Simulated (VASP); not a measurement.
SnH2: single point with PBEsol+D3(BJ)

Crystal: SnH2.

```xyz
3
Lattice="0.0000 2.6545 2.6545 2.6545 0.0000 2.6545 2.6545 2.6545 0.0000" Properties=species:S:1:pos:R:3 pbc="T T T"
Sn    0.0000    0.0000    0.0000
H     1.3273    1.3273    1.3273
H     3.9818    3.9818    3.9818
```

* Program: VASP 6.6.1
* Task: single point
* Functional: PBEsol
* Dispersion: D3(BJ)
* Potentials or basis: VASP PAW PBE potentials, release 64 (Sn_d, H)
* Cutoff: 500 eV
* k mesh: 6 × 6 × 6
* Occupations: fermi-dirac, width 0.02 eV
* Spin: no spin polarisation

```
Pressure                   : 2.9 GPa
Band gap on the k mesh     : zero (bands 8 and 9 overlap by 5.27 eV)
Dispersion energy per atom : -0.149 eV
```

Levels at points of the mesh, in eV from the Fermi level:
```csv
k point,band 6,band 7,band 8,band 9,band 10,band 11
"(0.00, 0.00, 0.00)",-11.54,-0.75,4.61,4.61,4.61,5.40
"(0.50, 0.00, 0.00)",-8.29,-6.56,0.75,3.04,3.04,4.03
"(0.50, 0.50, 0.00)",-6.68,-6.10,-2.44,0.45,0.45,3.86
```

Wall time 10 s on 1 thread of Intel(R) Xeon(R) Processor (Emerald Rapids), with other jobs on the host, peak memory 0.17 GiB.

Caveat: the structure was generated, so it needn't be the stable form of SnH2; the PAW data sets were made with another functional, which shifts forces and pressure a little; spin-orbit coupling is left out, which moves the levels of the heavy elements.
